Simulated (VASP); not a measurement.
Runs of VASP 6.6.1 on Rh. The structure is that of space group Fm-3m (No. 225), or close to it. The cells are those of the table. 

```csv
cell,gap on the mesh (eV),pressure (GPa)
"a = 2.750, b = 2.750, c = 2.730 Å, angles 60.2, 60.2, 59.5°, 1 atom",none,-18.7
"a = 2.730, b = 2.730, c = 2.770 Å, angles 59.5, 59.5, 61.0°, 1 atom",none,(a)
"a = 2.649 Å, angles 60.0°, 1 atom",none,8.6
"a = 2.629, b = 2.629, c = 2.609 Å, angles 60.3, 60.3, 59.5°, 1 atom",none,19.9
```

Alike in all rows: task single point; level PBEsol; potentials or basis VASP PAW PBE potentials, release 64 (Rh_pv); no spin polarisation; k mesh 22 × 22 × 22; cutoff (eV) 500; smearing gaussian 0.15 eV.

Problem. Estimate the missing entries.

Solution. (a) -18.5.

Caveats: the PAW data sets were made with another functional, which shifts forces and pressure a little; the cell stands under pressure (at least some runs); the cell stands under tension (at least some runs); the stress differs along the axes, from -21 to -15 GPa (at least some runs).

A k mesh can miss the band edges, and the runs leave out spin-orbit coupling on Rh.

A gap of «none» marks levels without a gap at the run's occupations.

Run times: 4 timed runs behind this (PBEsol single point) took 50 s to 3.2 min of wall time each, on one MPI rank of Intel Xeon 8481C. Launch command: `mpirun -np 1 vasp_std > vasp.out`. The hosts were shared, so the times are rough.
